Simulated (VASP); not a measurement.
B4PdRu2: single point with PBE

B4PdRu2:

```
CELL_PARAMETERS angstrom
2.89779 0.00000 0.00000
-1.44889 2.50956 0.00000
0.00000 0.00000 9.57669
ATOMIC_POSITIONS crystal
B 0.33333 0.66667 0.54442
B 0.66667 0.33333 0.61056
B 0.66667 0.33333 0.15269
B 0.33333 0.66667 0.23242
Ru 0.66667 0.33333 0.38328
Ru 0.33333 0.66667 0.01410
Pd 0.00000 0.00000 0.76553
```

```
Program                : VASP 6.6.1
Task                   : single point
Functional             : PBE
Potentials or basis    : VASP PAW PBE potentials, release 64 (B, Ru_pv, Pd)
Cutoff                 : 500 eV
k mesh                 : 6 × 6 × 2
Occupations            : gaussian, width 0.1 eV
Spin                   : no spin polarisation
Dipole correction      : no
Further INCAR settings : ALGO = Normal; EDIFF = 1e-06; NBANDS = 34
```

| Item | Value |
| --- | --- |
| Pressure | 0.0 GPa |
| Largest force | 0.071 eV/Å |
| Band gap on the k mesh | zero (bands 25 and 26 overlap by 1.70 eV) |

Forces on the atoms (eV/Å):
```
B    0.000  0.000  0.014
B    0.000  0.000 -0.032
B    0.000  0.000 -0.001
B    0.000  0.000  0.008
Ru   0.000  0.000  0.054
Ru   0.000  0.000 -0.071
Pd   0.000  0.000  0.028
```

Stress tensor (GPa, compression positive):
```
 0.04  0.00  0.00
 0.00  0.04  0.00
 0.00  0.00 -0.04
```

Levels at points of the mesh, in eV from the Fermi level:
```tsv
k point	band 22	band 23	band 24	band 25	band 26	band 27	band 28	band 29
(0.00, 0.00, 0.00)	-2.26	-2.07	-2.07	-1.08	-1.08	2.06	2.06	3.59
(0.50, 0.00, 0.00)	-1.15	-0.46	0.02	0.40	0.71	0.88	1.31	2.06
(0.00, 0.00, 0.50)	-1.99	-1.99	-1.85	-1.00	-1.00	1.95	1.95	3.62
(0.50, 0.00, 0.50)	-1.15	-0.74	-0.01	0.42	0.64	0.88	1.64	2.13
```

Wall time 40 s on 1 thread of Intel(R) Xeon(R) Processor (Emerald Rapids) (shared host), peak memory 0.2 GiB.

Caveat: the k points lie up to 0.42 Å⁻¹ apart, too coarse for converged energies and pressures of a metal.
